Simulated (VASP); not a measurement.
# SbAs in VASP: notebook

SbAs is run at these levels: PBE+D3(BJ); tasks: single point.

All numbers are computed with VASP 6.6.1; they aren't measurements. Logs are shortened: lines on timing, memory, paths and dates and some standing lists are left out, and cuts for length are marked.

## Step 1: The cell of the first run

The cell holds a slab with vacuum, 4 atoms: a = 3.824 Å, b = 3.824 Å, c = 20.539 Å, α = 90.00°, β = 90.00°, γ = 120.00°.

## Step 2: Single point, PBE+D3(BJ)

File INCAR:

```
PREC = Accurate
ENCUT = 400
EDIFF = 1E-6
ISMEAR = 0
SIGMA = 0.05
LREAL = False
LASPH = True
NELM = 120
ALGO = Normal
ISIF = 2
LWAVE = False
LCHARG = False
LDIPOL = True
IDIPOL = 3
DIPOL = 0.5 0.5 0.396
GGA = PE
IVDW = 12
NBANDS = 18
GGA_COMPAT = False
NELMDL = -8
```

File KPOINTS:

```
Automatic mesh
0
Gamma
  9 9 1
```

File POSCAR:

```
SbAs
1.0
    3.8235738405      0.0000000000      0.0000000000
   -1.9117869203      3.3113120791      0.0000000000
    0.0000000000      0.0000000000     20.5389611575
As Sb
2 2
Direct
    0.3333333333      0.6666666667      0.2930761947
    1.0000000000      1.0000000000      0.5730066417
    0.6666666667      0.3333333333      0.2190957939
    0.6666666667      1.3333333333      0.4990262409
```

Potentials or basis: VASP PAW PBE potentials, release 64 (As, Sb).

Launch:

```bash
$ cat potpaw_PBE.64/As/POTCAR potpaw_PBE.64/Sb/POTCAR > POTCAR
$ mpirun -np 1 vasp_std > vasp.out
```

OUTCAR:

```text
PREC = Accurate
   ENCUT = 400
   EDIFF = 1E-6
   ISMEAR = 0
   LREAL = False
   LASPH = True
   NELM = 120
   ISIF = 2
   GGA = PE
   IVDW = 12
   NELMDL = -8
 IVDW          = 12

 ion  position               nearest neighbor table
   1  0.333  0.667  0.293-   3 2.68   3 2.68   3 2.68
   2  0.000  0.000  0.573-   4 2.68   4 2.68   4 2.68
   3  0.667  0.333  0.219-   1 2.68   1 2.68   1 2.68
   4  0.667  0.333  0.499-   2 2.68   2 2.68   2 2.68

  LATTYP: Found a hexagonal cell.
 ALAT       =     3.8235738405
 C/A-ratio  =     5.3716658849

  Lattice vectors:

 A1 = (   3.8235738405,   0.0000000000,   0.0000000000)
 A2 = (  -1.9117869203,   3.3113120791,   0.0000000000)
 A3 = (   0.0000000000,   0.0000000000,  20.5389611575)

Analysis of symmetry for initial positions (statically):
=====================================================================
 Subroutine PRICEL returns:
 Original cell was already a primitive cell.

 Routine SETGRP: Setting up the symmetry group for a
 hexagonal supercell.

 Subroutine GETGRP returns: Found  6 space group operations
 (whereof  6 operations were pure point group operations)
 out of a pool of 24 trial point group operations.

The static configuration has the point symmetry C_3v.

Analysis of symmetry for dynamics (positions and initial velocities):
=====================================================================
 Subroutine PRICEL returns:
 Original cell was already a primitive cell.

 Routine SETGRP: Setting up the symmetry group for a
 hexagonal supercell.

 Subroutine GETGRP returns: Found  6 space group operations
 (whereof  6 operations were pure point group operations)
 out of a pool of 24 trial point group operations.

The dynamic configuration has the point symmetry C_3v.

 Subroutine INISYM returns: Found  6 space group operations
 (whereof  6 operations are pure point group operations),
 and found     1 'primitive' translations

----------------------------------------------------------------------------------------

                                     Primitive cell

  volume of cell :     260.0447

  direct lattice vectors                    reciprocal lattice vectors
     3.823573840  0.000000000  0.000000000     0.261535423  0.150997547  0.000000000
    -1.911786920  3.311312079  0.000000000     0.000000000  0.301995093  0.000000000
     0.000000000  0.000000000 20.538961158     0.000000000  0.000000000  0.048687954

  length of vectors
     3.823573840  3.823573841 20.538961158     0.301995093  0.301995093  0.048687954

  position of ions in fractional coordinates (direct lattice)
     0.333333333  0.666666667  0.293076195
     0.000000000  0.000000000  0.573006642
     0.666666667  0.333333333  0.219095794
     0.666666667  0.333333333  0.499026241

  ion indices of the primitive-cell ions
   primitive index   ion index
                 1           1
                 2           2
                 3           3
                 4           4

----------------------------------------------------------------------------------------

 KPOINTS: Automatic mesh

Automatic generation of k-mesh.
 Grid dimensions read from file:
 generate k-points for:    9    9    1

 Generating k-lattice:

  Cartesian coordinates                     Fractional coordinates (reciprocal lattice)
     0.029059491  0.016777505  0.000000000     0.111111111 -0.000000000  0.000000000
     0.000000000  0.033555010  0.000000000     0.000000000  0.111111111  0.000000000
     0.000000000  0.000000000  0.048687954     0.000000000  0.000000000  1.000000000

  Length of vectors
     0.033555010  0.033555010  0.048687954

  Shift w.r.t. Gamma in fractional coordinates (k-lattice)
     0.000000000  0.000000000  0.000000000

 Subroutine IBZKPT returns following result:
 ===========================================

 Found     12 irreducible k-points:

 Following reciprocal coordinates:
            Coordinates               Weight
  0.000000  0.000000  0.000000      1.000000
  0.111111 -0.000000  0.000000      6.000000
  0.222222  0.000000  0.000000      6.000000
  0.333333 -0.000000  0.000000      6.000000
  0.444444  0.000000  0.000000      6.000000
  0.111111  0.111111  0.000000      6.000000
  0.222222  0.111111  0.000000     12.000000
  0.333333  0.111111  0.000000     12.000000
  0.444444  0.111111  0.000000      6.000000
  0.222222  0.222222  0.000000      6.000000
  0.333333  0.222222  0.000000     12.000000
  0.333333  0.333333  0.000000      2.000000
   k-points           NKPTS =     12   k-points in BZ     NKDIM =     12   number of bands    NBANDS=     18
   number of dos      NEDOS =    301   number of ions     NIONS =      4
   total plane-waves  NPLWV = 109760
   dimension x,y,z NGX =    28 NGY =   28 NGZ =  140
   dimension x,y,z NGXF=    56 NGYF=   56 NGZF=  280
   ions per type =               2   2
   NGX,Y,Z   is equivalent  to a cutoff of  12.17, 12.17, 11.33 a.u.
   NGXF,Y,Z  is equivalent  to a cutoff of  24.35, 24.35, 22.66 a.u.
 SYSTEM =  unknown system
   PREC   = accura    normal or accurate (medium, high low for compatibility)
   ISTART =      0    job   : 0-new  1-cont  2-samecut
   ICHARG =      2    charge: 1-file 2-atom 10-const
   ISPIN  =      1    spin polarized calculation?
   LNONCOLLINEAR =      F non collinear calculations
   LSORBIT =      F    spin-orbit coupling
   LASPH  =      T    aspherical Exc in radial PAW
   ENCUT  =  400.0 eV  29.40 Ry    5.42 a.u.   6.24  6.24 33.49*2*pi/ulx,y,z
   NELM   =    120;   NELMIN=  2; NELMDL= -8     # of ELM steps
   EDIFF  = 0.1E-05   stopping-criterion for ELM
   LREAL  =      F    real-space projection
   EDIFFG = 0.1E-04   stopping-criterion for IOM
   NSW    =      0    number of steps for IOM
   IBRION =     -1    ionic relax: 0-MD 1-quasi-New 2-CG
   NFREE  =      0    steps in history (QN), initial steepest desc. (CG)
   ISIF   =      2    stress and relaxation
   ISYM   =      2    0-nonsym 1-usesym 2-fastsym
   POTIM  = 0.5000    time-step for ionic-motion
   TEBEG  =    0.0;   TEEND  =   0.0 temperature during run
   PSTRESS=    0.0 pullay stress
   NELECT =      20.0000    total number of electrons
   NUPDOWN=      -1.0000    fix difference up-down
   EMIN   =  10.00;   EMAX   =-10.00  energy-range for DOS
   EFERMI =   0.00;   METHOD = LEGACY
   ISMEAR =     0;   SIGMA  =   0.05  broadening in eV -4-tet -1-fermi 0-gaus
   EFERMI_NEDOS =   21; number of points for ismear=-14 and -15
   IALGO  =     38    algorithm
   IMIX   =      4    mixing-type and parameters
     AMIX     =   0.40;   BMIX     =  1.00
     AMIX_MAG =   1.60;   BMIX_MAG =  1.00
  volume/ion in A,a.u.               =      65.01       438.72
  Fermi-wavevector in a.u.,A,eV,Ry     =   0.696202  1.315632  6.594712  0.484698
  Thomas-Fermi vector in A             =   1.779187
   LORBIT       =      0    0 simple, 1 ext, 2 COOP (PROOUT), +10 PAW based schemes
   GGA     = PE    functional components
   LHFCALC =     F    Hartree Fock is set to
   AEXX    =    0.0000 exact exchange contribution
   IVDW    =    12    specifies the selected vdW correction
   LEPSILON=     F    determine dielectric tensor
   LRPA    =     F    only Hartree local field effects (RPA)
 non-spin polarized calculation
 Gauss-broadening in eV      SIGMA  =   0.05
  energy-cutoff  :      400.00
  volume of cell :      260.04
 maximum number of plane-waves:      4734
 NGX is ok and might be reduce to    28
   NGX = 13   NGY = 13   NGZ = 67

 number of electron      19.9999999 magnetization

 dipolmoment           0.000000      0.000000      0.042864 electrons x Angstroem

 Free energy of the ion-electron system (eV)
  ---------------------------------------------------
  ext. energy  EPLUGINS =         0.00000000
  ---------------------------------------------------
  free energy    TOTEN  =       -17.43148837 eV

  energy without entropy =      -17.43148837  energy(sigma->0) =      -17.43148837

 E-fermi :  -0.4268     XC(G=0):  -4.8004

 val. band max:       -0.6591937758   @ k =   0.0000   0.0000   0.0000
 cond. band min:       0.3771614825   @ k =   0.3333  -0.0000   0.0000
 fundamental gap:      1.0363552583
 Fermi energy:        -0.4268276971

 k-point     1 :       0.0000    0.0000    0.0000
  band No.  band energies     occupation
      1     -13.4467      2.00000
      2     -13.1696      2.00000
      3      -7.7564      2.00000
      4      -7.4255      2.00000
      5      -1.8621      2.00000
      6      -1.0709      2.00000
[... 10 lines left out ...]
     17       3.5611      0.00000
     18       4.2511      0.00000

 k-point     2 :       0.1111   -0.0000    0.0000
  band No.  band energies     occupation
      1     -13.3005      2.00000
      2     -13.0234      2.00000
      3      -7.7302      2.00000
      4      -7.4073      2.00000
      5      -2.1591      2.00000
      6      -1.9137      2.00000
[... 10 lines left out ...]
     17       3.7651      0.00000
     18       4.4310      0.00000

 k-point     3 :       0.2222    0.0000    0.0000
  band No.  band energies     occupation
      1     -12.8730      2.00000
      2     -12.5958      2.00000
      3      -7.7787      2.00000
      4      -7.4799      2.00000
      5      -3.6288      2.00000
      6      -3.3258      2.00000
[... 10 lines left out ...]
     17       4.2420      0.00000
     18       4.8346      0.00000

 k-point     4 :       0.3333   -0.0000    0.0000
  band No.  band energies     occupation
      1     -12.2142      2.00000
      2     -11.9368      2.00000
      3      -8.2522      2.00000
      4      -7.9738      2.00000
      5      -4.3402      2.00000
      6      -4.0162      2.00000
[... 123 lines left out ...]
      4      -8.2418      2.00000
      5      -4.0134      2.00000
      6      -3.8888      2.00000
[... 10 lines left out ...]
     17       5.2878      0.00000
     18       5.8796      0.00000

 k-point    11 :       0.3333    0.2222    0.0000
  band No.  band energies     occupation
      1     -11.1883      2.00000
      2     -10.9101      2.00000
      3      -9.1668      2.00000
      4      -8.8927      2.00000
      5      -4.5820      2.00000
      6      -4.3070      2.00000
[... 10 lines left out ...]
     17       5.7230      0.00000
     18       6.0215      0.00000

 k-point    12 :       0.3333    0.3333    0.0000
  band No.  band energies     occupation
      1     -10.8637      2.00000
      2     -10.5846      2.00000
      3      -9.4368      2.00000
      4      -9.1634      2.00000
      5      -4.9250      2.00000
      6      -4.6504      2.00000
[... 10 lines left out ...]
     17       6.3573      0.00000
     18       6.7947      0.00000

------------------------ aborting loop because EDIFF is reached ----------------------------------------

 vacuum level on the upper side and lower side of the slab       (xc-potential included)         0.180        -0.401

 Edisp (eV)   -1.05102

 E8    (eV) :    -0.4829

  FORCE on cell =-STRESS in cart. coord.  units (eV):
  Direction    XX          YY          ZZ          XY          YZ          ZX
  --------------------------------------------------------------------------------------
  -------------------------------------------------------------------------------------
  Total      -0.00312    -0.00312    -0.31726     0.00000     0.00000     0.00000
  in kB      -0.01924    -0.01924    -1.95469     0.00000     0.00000     0.00000
  external pressure =       -0.66 kB  Pullay stress =        0.00 kB

 VOLUME and BASIS-vectors are now :
 -----------------------------------------------------------------------------
  energy-cutoff  :      400.00
  volume of cell :      260.04
      direct lattice vectors                 reciprocal lattice vectors
     3.823573840  0.000000000  0.000000000     0.261535423  0.150997547  0.000000000
    -1.911786920  3.311312079  0.000000000     0.000000000  0.301995093  0.000000000
     0.000000000  0.000000000 20.538961158     0.000000000  0.000000000  0.048687954

 POSITION                                       TOTAL-FORCE (eV/Angst)
 -----------------------------------------------------------------------------------
     -0.00000      2.20754      6.01948        -0.000000      0.000000      0.168097
      0.00000      0.00000     11.76896        -0.000000      0.000000      0.065523
      1.91179      1.10377      4.50000        -0.000000      0.000000     -0.056286
      1.91179      1.10377     10.24948         0.000000     -0.000000     -0.177335
 -----------------------------------------------------------------------------------
    total drift:                                0.000000     -0.000000     -0.001148

  FREE ENERGIE OF THE ION-ELECTRON SYSTEM (eV)
  ---------------------------------------------------
  free  energy   TOTEN  =       -18.4825093401 eV

  energy  without entropy=      -18.4825093401  energy(sigma->0) =      -18.48250934

 vacuum level on the upper side and lower side of the slab         4.496         3.879
```

Run time: 85 s. Hardware: 1 thread of Intel Xeon 8481C, shared host; peak memory 0.33 GiB.

Results:

```yaml
Free_energy: -18.4825 eV
Largest_force: 0.177 eV/Å
Band_gap_on_the_k_mesh: 1.04 eV (least direct gap 1.49 eV)
Dispersion_energy_per_atom: -0.263 eV
```

Forces on the atoms (eV/Å):
```
As   0.000  0.000  0.168
As   0.000  0.000  0.066
Sb   0.000  0.000 -0.056
Sb   0.000  0.000 -0.177
```

Caveat: spin-orbit coupling is left out, which moves the levels of the heavy elements.

## Step 3: Single point, PBE+D3(BJ)

File INCAR:

```
SYSTEM = SbAs
ALGO = Normal
DIPOL = 0.5 0.5 0.396
EDIFF = 1E-6
ENCUT = 400
GGA = PE
GGA_COMPAT = .False.
IDIPOL = 3
ISIF = 2
ISMEAR = 0
IVDW = 12
LASPH = .True.
LCHARG = .False.
LDIPOL = .True.
LREAL = .False.
LWAVE = .False.
NBANDS = 18
NELM = 120
NELMDL = -8
PREC = Accurate
SIGMA = 0.05
```

File KPOINTS:

```
k-points
0
Gamma
  9 9 1
  0 0 0
```

File POSCAR:

```
SbAs
1.0
    3.8235738405      0.0000000000      0.0000000000
   -1.9117869203      3.3113120791      0.0000000000
    0.0000000000      0.0000000000     20.5389611575
As Sb
2 2
Direct
    0.3333333333      0.6666666667      0.2930761947
    0.6666666667      0.3333333333      0.5730066417
    0.6666666667      0.3333333333      0.2190957939
    0.3333333333      0.6666666667      0.4990262409
```

Potentials or basis: VASP PAW PBE potentials, release 64 (As, Sb).

Launch:

```bash
$ cat potpaw_PBE.64/As/POTCAR potpaw_PBE.64/Sb/POTCAR > POTCAR
$ mpirun -np 1 vasp_std > vasp.out
```

OUTCAR:

```text
SYSTEM = SbAs
   EDIFF = 1E-6
   ENCUT = 400
   GGA = PE
   ISIF = 2
   ISMEAR = 0
   IVDW = 12
   LASPH = .True.
   LREAL = .False.
   NELM = 120
   NELMDL = -8
   PREC = Accurate
 IVDW          = 12

 ion  position               nearest neighbor table
   1  0.333  0.667  0.293-   3 2.68   3 2.68   3 2.68
   2  0.667  0.333  0.573-   4 2.68   4 2.68   4 2.68
   3  0.667  0.333  0.219-   1 2.68   1 2.68   1 2.68
   4  0.333  0.667  0.499-   2 2.68   2 2.68   2 2.68

  LATTYP: Found a hexagonal cell.
 ALAT       =     3.8235738405
 C/A-ratio  =     5.3716658849

  Lattice vectors:

 A1 = (   3.8235738405,   0.0000000000,   0.0000000000)
 A2 = (  -1.9117869203,   3.3113120791,   0.0000000000)
 A3 = (   0.0000000000,   0.0000000000,  20.5389611575)

Analysis of symmetry for initial positions (statically):
=====================================================================
 Subroutine PRICEL returns:
 Original cell was already a primitive cell.

 Routine SETGRP: Setting up the symmetry group for a
 hexagonal supercell.

 Subroutine GETGRP returns: Found  6 space group operations
[... 164 lines left out ...]
 Fermi energy:        -0.4519343476

 k-point     1 :       0.0000    0.0000    0.0000
  band No.  band energies     occupation
      1     -13.4287      2.00000
      2     -13.1830      2.00000
      3      -7.7510      2.00000
      4      -7.4329      2.00000
      5      -1.8903      2.00000
      6      -1.0398      2.00000
[... 229 lines left out ...]
      5      -4.9082      2.00000
      6      -4.6621      2.00000
[... 10 lines left out ...]
     17       6.0663      0.00000
     18       6.9784      0.00000

------------------------ aborting loop because EDIFF is reached ----------------------------------------

 vacuum level on the upper side and lower side of the slab       (xc-potential included)         0.161        -0.383

 Edisp (eV)   -1.04937

 E8    (eV) :    -0.4818

  FORCE on cell =-STRESS in cart. coord.  units (eV):
  Direction    XX          YY          ZZ          XY          YZ          ZX
  --------------------------------------------------------------------------------------
  -------------------------------------------------------------------------------------
  Total       0.01561     0.01561    -0.03569    -0.00000     0.00000    -0.00000
  in kB       0.09618     0.09618    -0.21989    -0.00000     0.00000    -0.00000
  external pressure =       -0.01 kB  Pullay stress =        0.00 kB

 VOLUME and BASIS-vectors are now :
 -----------------------------------------------------------------------------
  energy-cutoff  :      400.00
  volume of cell :      260.04
      direct lattice vectors                 reciprocal lattice vectors
     3.823573840  0.000000000  0.000000000     0.261535423  0.150997547  0.000000000
    -1.911786920  3.311312079  0.000000000     0.000000000  0.301995093  0.000000000
     0.000000000  0.000000000 20.538961158     0.000000000  0.000000000  0.048687954

 POSITION                                       TOTAL-FORCE (eV/Angst)
 -----------------------------------------------------------------------------------
     -0.00000      2.20754      6.01948         0.000000     -0.000000      0.132645
      1.91179      1.10377     11.76896        -0.000000      0.000000      0.080406
      1.91179      1.10377      4.50000        -0.000000      0.000000     -0.075503
     -0.00000      2.20754     10.24948        -0.000000      0.000000     -0.137547
 -----------------------------------------------------------------------------------
    total drift:                                0.000000     -0.000000     -0.000884

  FREE ENERGIE OF THE ION-ELECTRON SYSTEM (eV)
  ---------------------------------------------------
  free  energy   TOTEN  =       -18.4641511907 eV

  energy  without entropy=      -18.4641511907  energy(sigma->0) =      -18.46415119

 vacuum level on the upper side and lower side of the slab         4.495         3.908
```

Wall time 89 s (1 thread of Intel Xeon 8481C, shared host); peak memory 0.33 GiB.

Results:

```
Free energy                : -18.4642 eV
Largest force              : 0.138 eV/Å
Band gap on the k mesh     : 1.06 eV (least direct gap 1.52 eV)
Dispersion energy per atom : -0.262 eV
```

Forces on the atoms (eV/Å):
```
As   0.000  0.000  0.133
As   0.000  0.000  0.080
Sb   0.000  0.000 -0.076
Sb   0.000  0.000 -0.138
```

Caveat: spin-orbit coupling is left out, which moves the levels of the heavy elements.
